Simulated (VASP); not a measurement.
# Sr4CaTi3O12 (a cell with a defect) in VASP: single point with PBEsol

Aim: the single point of Sr4CaTi3O12 (a cell with a defect) with PBEsol.

Everything below comes from runs of VASP 6.6.1. Logs are shortened: lines on timing, memory, paths and dates and some standing lists are left out, and cuts for length are marked.

## Step 1: The cell of the first run

The cell holds a defect, 40 atoms: a = 7.783 Å, b = 7.783 Å, c = 7.783 Å, α = 90.00°, β = 90.00°, γ = 90.00°.

## Step 2: Single point, PBEsol, collinear spin

Contents of INCAR:

```
PREC = Accurate ; ENCUT = 520
EDIFF = 1E-6 ; ISMEAR = -1
SIGMA = 0.05 ; LREAL = Auto
LASPH = True ; NELM = 150
ALGO = Normal ; ISIF = 2
LWAVE = False ; LCHARG = True
ISPIN = 2 ; MAGMOM = 0 0 0 0 0 0 0 0 0.143 0.143 0 0 0 0 0 0 0.143 0.143 0.143 0.143 0 0 0 0 0.143 0 0 0.143 0.143 0 0 0.143 0.143 0.143 0.143 0.143 0 0 0 0
LORBIT = 11 ; NUPDOWN = 2.0
LMAXMIX = 4 ; GGA = PS
LELF = True ; LVHAR = True
ISYM = 0 ; NBANDS = 188
```

Contents of KPOINTS:

```
Automatic mesh
0
Gamma
  1 1 1
  0.25 0.25 0.25
```

Contents of POSCAR:

```
Sr4CaTi3O12
1.0
    7.7828210000      0.0000000000      0.0000000000
    0.0000000000      7.7828210000      0.0000000000
    0.0000000000      0.0000000000      7.7828210000
Sr Ca Ti O
8 2 6 24
Direct
    0.9904400000      0.0012240000      0.9897750000
    0.9918850000      0.9971590000      0.5109690000
    0.9889370000      0.4997110000      0.0081460000
    0.9943230000      0.5066670000      0.4931940000
    0.5210110000      0.0050930000      0.9932380000
    0.5189550000      0.9923660000      0.5091830000
    0.5154070000      0.4894760000      0.0106850000
    0.5153950000      0.5048460000      0.4822110000
    0.2480160000      0.2322310000      0.2540900000
    0.2522100000      0.7358870000      0.7542300000
    0.2546980000      0.2658040000      0.7508680000
    0.2538620000      0.7637140000      0.2463810000
    0.7521830000      0.2452280000      0.2490210000
    0.7545200000      0.2516990000      0.7481140000
    0.7552440000      0.7510050000      0.2489020000
    0.7472190000      0.7431270000      0.7483350000
    0.2294090000      0.2939500000      0.9812760000
    0.2609530000      0.1554070000      0.5277370000
    0.2585220000      0.6524140000      0.0248760000
    0.2426340000      0.7972150000      0.4784720000
    0.7690970000      0.2466020000      0.0053960000
    0.7303150000      0.2591690000      0.5080480000
    0.7391800000      0.7584660000      0.0064820000
    0.7606010000      0.7454000000      0.5037760000
    0.9817230000      0.2473080000      0.3046160000
    0.9933510000      0.2813410000      0.7349480000
    0.9968280000      0.7698500000      0.2404690000
    0.9816290000      0.7406690000      0.7890740000
    0.5165570000      0.2734790000      0.2538410000
    0.5030810000      0.2429450000      0.7731470000
    0.5060710000      0.7510760000      0.2609800000
    0.5168660000      0.7914030000      0.7595320000
    0.2581820000      0.9751680000      0.1437060000
    0.2220410000      0.0197370000      0.7622780000
    0.2389580000      0.5164760000      0.2754620000
    0.2642700000      0.4768760000      0.6501740000
    0.7410810000      0.0026230000      0.2592820000
    0.7688610000      0.0092190000      0.7464310000
    0.7632210000      0.5071250000      0.2462260000
    0.7265730000      0.5035790000      0.7600900000
```

Potentials or basis: VASP PAW PBE potentials, release 64 (Sr_sv, Ca_sv, Ti_sv, O).

Command:

```console
> cat potpaw_PBE.64/Sr_sv/POTCAR potpaw_PBE.64/Ca_sv/POTCAR potpaw_PBE.64/Ti_sv/POTCAR potpaw_PBE.64/O/POTCAR > POTCAR
> mpirun -np 1 vasp_std > vasp.out
```

OUTCAR:

```text
PREC = Accurate
   ENCUT = 520
   EDIFF = 1E-6
   ISMEAR = -1
   LREAL = Auto
   LASPH = True
   NELM = 150
   ISIF = 2
   ISPIN = 2
   LORBIT = 11
   NUPDOWN = 2.0
   GGA = PS
   ISYM = 0

 ion  position               nearest neighbor table
   1  0.990  0.001  0.990-  33 2.41  34 2.53  28 2.56  38 2.56  21 2.57  27 2.66  23 2.72  37 2.86
                            17 2.94  26 2.95  25 3.11  14 3.27  13 3.33  16 3.34  15 3.35   9 3.39
   2  0.992  0.997  0.511-  18 2.43  20 2.51  25 2.53  38 2.53  34 2.66  24 2.66  27 2.75  37 2.77
                            26 2.82  22 2.88  28 2.95  14 3.28  16 3.31  15 3.35   9 3.36  13 3.37
   3  0.989  0.500  0.008-  19 2.41  17 2.47  28 2.54  39 2.55  21 2.61  26 2.72  27 2.77  23 2.80
                            40 2.81  35 2.85  25 3.03  15 3.26  13 3.29  14 3.34  16 3.35  10 3.39
   4  0.994  0.507  0.493-  36 2.44  25 2.50  35 2.55  26 2.57  24 2.60  39 2.63  22 2.82  27 2.84
                            28 2.94  40 2.94  20 2.98  15 3.27  16 3.32  13 3.36  10 3.37  14 3.37
   5  0.521  0.005  0.993-  33 2.37  32 2.46  30 2.53  23 2.56  37 2.69  21 2.70  38 2.72  31 2.87
                            29 2.91  34 2.94  17 3.20  14 3.26  13 3.27  16 3.30  15 3.35  12 3.43
   6  0.519  0.992  0.509-  18 2.38  32 2.50  37 2.60  20 2.64  22 2.65  38 2.69  24 2.69  31 2.70
                            30 2.84  29 2.96  34 3.04  16 3.22  14 3.30  15 3.32  13 3.36  12 3.41
   7  0.515  0.489  0.011-  19 2.37  29 2.53  40 2.55  39 2.66  30 2.67  17 2.71  23 2.72  21 2.73
                            31 2.82  35 2.99  32 3.06  13 3.23  14 3.33  15 3.33  11 3.35  16 3.36
   8  0.515  0.505  0.482-  36 2.36  29 2.53  22 2.55  31 2.58  39 2.66  24 2.68  35 2.69  40 2.72
                            30 3.05  32 3.10  20 3.11  15 3.23  13 3.28  16 3.31  18 3.38  12 3.40
   9  0.248  0.232  0.254-  25 2.11  29 2.11  33 2.18  17 2.18  18 2.21  35 2.22   2 3.36   1 3.39
[... 37 lines left out ...]
  39  0.763  0.507  0.246-  15 1.90  13 2.04   3 2.55   4 2.63   8 2.66   7 2.66
  40  0.727  0.504  0.760-  16 1.87  14 1.97   7 2.55   8 2.72   3 2.81   4 2.94

IMPORTANT INFORMATION: All symmetrisations will be switched off!
NOSYMM: (Re-)initialisation of all symmetry stuff for point group C_1.

----------------------------------------------------------------------------------------

                                     Primitive cell

  volume of cell :     471.4234

  direct lattice vectors                    reciprocal lattice vectors
     7.782821000  0.000000000  0.000000000     0.128488115  0.000000000  0.000000000
     0.000000000  7.782821000  0.000000000     0.000000000  0.128488115  0.000000000
     0.000000000  0.000000000  7.782821000     0.000000000  0.000000000  0.128488115

  length of vectors
     7.782821000  7.782821000  7.782821000     0.128488115  0.128488115  0.128488115

  position of ions in fractional coordinates (direct lattice)
     0.990440000  0.001224000  0.989775000
     0.991885000  0.997159000  0.510969000
     0.988937000  0.499711000  0.008146000
     0.994323000  0.506667000  0.493194000
     0.521011000  0.005093000  0.993238000
     0.518955000  0.992366000  0.509183000
[... 32 lines left out ...]
     0.763221000  0.507125000  0.246226000
     0.726573000  0.503579000  0.760090000

  ion indices of the primitive-cell ions
   primitive index   ion index
                 1           1
                 2           2
                 3           3
                 4           4
                 5           5
                 6           6
[... 32 lines left out ...]
                39          39
                40          40

----------------------------------------------------------------------------------------

 KPOINTS: Automatic mesh

Automatic generation of k-mesh.
 Grid dimensions read from file:
 generate k-points for:    1    1    1

 Generating k-lattice:

  Cartesian coordinates                     Fractional coordinates (reciprocal lattice)
     0.128488115  0.000000000  0.000000000     1.000000000  0.000000000  0.000000000
     0.000000000  0.128488115  0.000000000     0.000000000  1.000000000  0.000000000
     0.000000000  0.000000000  0.128488115     0.000000000  0.000000000  1.000000000

  Length of vectors
     0.128488115  0.128488115  0.128488115

  Shift w.r.t. Gamma in fractional coordinates (k-lattice)
     0.250000000  0.250000000  0.250000000

 Subroutine IBZKPT returns following result:
 ===========================================

 Found      4 irreducible k-points:

 Following reciprocal coordinates:
            Coordinates               Weight
  0.250000  0.250000  0.250000      2.000000
 -0.250000  0.250000  0.250000      2.000000
 -0.250000 -0.250000  0.250000      2.000000
  0.250000 -0.250000  0.250000      2.000000
   k-points           NKPTS =      4   k-points in BZ     NKDIM =      4   number of bands    NBANDS=    188
   number of dos      NEDOS =    301   number of ions     NIONS =     40
   total plane-waves  NPLWV = 216000
   dimension x,y,z NGX =    60 NGY =   60 NGZ =   60
   dimension x,y,z NGXF=   120 NGYF=  120 NGZF=  120
   ions per type =               8   2   6  24
   NGX,Y,Z   is equivalent  to a cutoff of  12.82, 12.82, 12.82 a.u.
   NGXF,Y,Z  is equivalent  to a cutoff of  25.63, 25.63, 25.63 a.u.
 SYSTEM =  unknown system
   PREC   = accura    normal or accurate (medium, high low for compatibility)
   ISTART =      0    job   : 0-new  1-cont  2-samecut
   ICHARG =      2    charge: 1-file 2-atom 10-const
   ISPIN  =      2    spin polarized calculation?
   LNONCOLLINEAR =      F non collinear calculations
   LSORBIT =      F    spin-orbit coupling
   LASPH  =      T    aspherical Exc in radial PAW
   ENCUT  =  520.0 eV  38.22 Ry    6.18 a.u.  14.47 14.47 14.47*2*pi/ulx,y,z
   NELM   =    150;   NELMIN=  2; NELMDL= -5     # of ELM steps
   EDIFF  = 0.1E-05   stopping-criterion for ELM
   LREAL  =      T    real-space projection
   EDIFFG = 0.1E-04   stopping-criterion for IOM
   NSW    =      0    number of steps for IOM
   IBRION =     -1    ionic relax: 0-MD 1-quasi-New 2-CG
   NFREE  =      0    steps in history (QN), initial steepest desc. (CG)
   ISIF   =      2    stress and relaxation
   ISYM   =      0    0-nonsym 1-usesym 2-fastsym
   POTIM  = 0.5000    time-step for ionic-motion
   TEBEG  =    0.0;   TEEND  =   0.0 temperature during run
   PSTRESS=    0.0 pullay stress
   NELECT =     316.0000    total number of electrons
   NUPDOWN=       2.0000    fix difference up-down
   EMIN   =  10.00;   EMAX   =-10.00  energy-range for DOS
   EFERMI =   0.00;   METHOD = LEGACY
   ISMEAR =    -1;   SIGMA  =   0.05  broadening in eV -4-tet -1-fermi 0-gaus
   EFERMI_NEDOS =   21; number of points for ismear=-14 and -15
   IALGO  =     38    algorithm
   IMIX   =      4    mixing-type and parameters
     AMIX     =   0.40;   BMIX     =  1.00
     AMIX_MAG =   1.60;   BMIX_MAG =  1.00
  volume/ion in A,a.u.               =      11.79        79.53
  Fermi-wavevector in a.u.,A,eV,Ry     =   1.432738  2.707482 27.929203  2.052739
  Thomas-Fermi vector in A             =   2.552333
   LORBIT       =     11    0 simple, 1 ext, 2 COOP (PROOUT), +10 PAW based schemes
   GGA     = PS    functional components
   LHFCALC =     F    Hartree Fock is set to
   AEXX    =    0.0000 exact exchange contribution
   IVDW    =     0    specifies the selected vdW correction
   LEPSILON=     F    determine dielectric tensor
   LRPA    =     F    only Hartree local field effects (RPA)
 spin polarized calculation
  energy-cutoff  :      520.00
  volume of cell :      471.42
 maximum number of plane-waves:     12704
 NGX is ok and might be reduce to    60

 number of electron     315.9999999 magnetization       2.0000000

 Free energy of the ion-electron system (eV)
  ---------------------------------------------------
  ext. energy  EPLUGINS =         0.00000000
  ---------------------------------------------------
  free energy    TOTEN  =      -309.49416026 eV

  energy without entropy =     -309.31945949  energy(sigma->0) =     -309.40680987

 E-fermi :   3.4621     XC(G=0): -11.5402

 val. band max:        3.4036949825   @ k =   0.2500   0.2500   0.2500
 cond. band min:       3.4499994508   @ k =   0.2500  -0.2500   0.2500
 fundamental gap:      0.0463044683
 Fermi energy:         3.4375608797

 spin component 1

 k-point     1 :       0.2500    0.2500    0.2500
  band No.  band energies     occupation
      1     -52.2893      1.00000
      2     -52.2627      1.00000
      3     -52.0213      1.00000
      4     -52.0008      1.00000
      5     -51.7176      1.00000
      6     -51.7160      1.00000
[... 681 lines left out ...]
    169       7.7757      0.00000
    170       7.8597      0.00000
 Fermi energy:         3.4621206597

 spin component 2

 k-point     1 :       0.2500    0.2500    0.2500
  band No.  band energies     occupation
      1     -52.3081      1.00000
      2     -52.2487      1.00000
      3     -52.0165      1.00000
      4     -52.0094      1.00000
      5     -51.7495      1.00000
      6     -51.7277      1.00000
[... 681 lines left out ...]
    169       7.7778      0.00000
    170       7.8606      0.00000
 [bands above 170 left out]

------------------------ aborting loop because EDIFF is reached ----------------------------------------

  FORCE on cell =-STRESS in cart. coord.  units (eV):
  Direction    XX          YY          ZZ          XY          YZ          ZX
  --------------------------------------------------------------------------------------
  -------------------------------------------------------------------------------------
  Total       45.9863142     37.0282922     30.4976138     -0.7136239      0.5105692     -1.5768673
  in kB      156.2888725    125.8441808    103.6490477     -2.4253190      1.7352182     -5.3591338
  external PRESSURE =     128.5940337 kB  Pullay stress =       0.0000000 kB

 VOLUME and BASIS-vectors are now :
 -----------------------------------------------------------------------------
  energy-cutoff  :      520.00
  volume of cell :      471.42
      direct lattice vectors                 reciprocal lattice vectors
     7.782821000  0.000000000  0.000000000     0.128488115  0.000000000  0.000000000
     0.000000000  7.782821000  0.000000000     0.000000000  0.128488115  0.000000000
     0.000000000  0.000000000  7.782821000     0.000000000  0.000000000  0.128488115

 POSITION                                       TOTAL-FORCE (eV/Angst)
 -----------------------------------------------------------------------------------
      7.70842      0.00953      7.70324        -0.067598     -0.002367      0.072128
      7.71966      7.76071      3.97678        -0.064826      0.028461     -0.023778
      7.69672      3.88916      0.06340        -0.082328      0.035167     -0.002289
      7.73864      3.94330      3.83844        -0.047611      0.010375      0.027962
      4.05494      0.03964      7.73019         0.022947      0.023821      0.019296
      4.03893      7.72341      3.96288         0.033447      0.026150     -0.032008
[... 32 lines left out ...]
      5.94001      3.94686      1.91633        -0.037708     -0.060215     -0.004713
      5.65479      3.91927      5.91564        -0.024887     -0.043568     -0.038643
 -----------------------------------------------------------------------------------
    total drift:                               -0.003583     -0.000850      0.024472

  FREE ENERGIE OF THE ION-ELECTRON SYSTEM (eV)
  ---------------------------------------------------
  free  energy   TOTEN  =      -309.4941602600 eV

  energy  without entropy=     -309.3194594896  energy(sigma->0) =     -309.40680987

 total charge

# of ion       s       p       d       tot
------------------------------------------
    1        2.005   5.778   0.255   8.038
    2        2.005   5.781   0.260   8.047
    3        2.006   5.782   0.262   8.050
    4        2.005   5.777   0.252   8.034
    5        2.007   5.782   0.264   8.053
    6        2.005   5.781   0.258   8.044
[... 32 lines left out ...]
   39        1.561   3.491   0.000   5.051
   40        1.563   3.487   0.000   5.051
--------------------------------------------------
tot         71.346 179.265  14.313 264.924

 magnetization (x)

# of ion       s       p       d       tot
------------------------------------------
    1        0.000   0.002   0.003   0.005
    2       -0.000  -0.000  -0.001  -0.002
    3       -0.000  -0.001  -0.002  -0.003
    4        0.000   0.001   0.002   0.004
    5       -0.000  -0.000  -0.001  -0.001
    6       -0.000  -0.000  -0.001  -0.002
[... 32 lines left out ...]
   39        0.000   0.009   0.000   0.009
   40        0.000   0.005   0.000   0.005
--------------------------------------------------
tot          0.032   1.695  -0.048   1.679
```

Wall time 36 min (1 thread of Intel Xeon Platinum 8375C at 2.90GHz (Ice Lake), shared host); peak memory 0.95 GiB.

Results:

```yaml
Free_energy: -309.4942 eV
Pressure: 12.9 GPa
Largest_force: 0.290 eV/Å
Net_moment: 2.00 μB per cell
Site_moments: Sr +0.01, -0.00, +0.00 (each value once); Ca +0.01; Ti -0.01, -0.04, +0.01, +0.02, -0.02 (each value once); O -0.03, +0.32, +0.39, +0.10, -0.02, -0.14, +0.14, +0.03, -0.06, +0.07, +0.08, -0.07, +0.09, +0.05, +0.04, +0.35, +0.41, +0.02, +0.00, +0.01 (each value once) μB
Valence_electrons_inside_the_program's_atomic_spheres: Sr 8.04, 8.05, 8.03 (each value once); Ca 8.44; Ti 10.55, 10.54, 10.53, 10.45, 10.46 (each value once); O 5.03, 4.97, 4.98, 5.02, 5.05, 5.04, 5.06, 4.94 (each value once)
```

Forces on the atoms (eV/Å):
```
Sr  -0.068 -0.002  0.072
Sr  -0.065  0.028 -0.024
Sr  -0.082  0.035 -0.002
Sr  -0.048  0.010  0.028
Sr   0.023  0.024  0.019
Sr   0.033  0.026 -0.032
Sr   0.070 -0.009  0.020
Sr   0.049  0.005  0.019
Ca   0.039 -0.003  0.015
Ca  -0.024  0.018 -0.008
Ti   0.022 -0.069 -0.026
Ti   0.021  0.020  0.079
Ti   0.125 -0.024  0.147
Ti  -0.079  0.082 -0.033
Ti  -0.035  0.125 -0.133
Ti   0.208 -0.014  0.200
O   -0.025  0.040 -0.011
O   -0.026 -0.044  0.045
O    0.009 -0.001  0.010
O   -0.022  0.003  0.003
O   -0.001 -0.019 -0.039
O   -0.033  0.031 -0.025
O   -0.017  0.002  0.032
O    0.005 -0.015 -0.022
O   -0.027 -0.006 -0.069
O    0.013  0.008  0.021
O    0.037 -0.001  0.000
O   -0.028 -0.010 -0.087
O    0.010 -0.056 -0.044
O    0.003  0.040 -0.017
O   -0.044 -0.005 -0.011
O   -0.011 -0.057 -0.032
O    0.019 -0.062  0.012
O    0.040  0.035 -0.003
O   -0.012  0.049 -0.022
O    0.025  0.030  0.017
O   -0.010 -0.051 -0.028
O   -0.032 -0.060 -0.029
O   -0.038 -0.060 -0.005
O   -0.025 -0.044 -0.039
```

Caveat: the k points lie up to 0.40 Å⁻¹ apart; the PAW data sets were made with another functional, which shifts forces and pressure a little; the total moment is fixed, so each spin has its own Fermi level and the state may be an excited one.
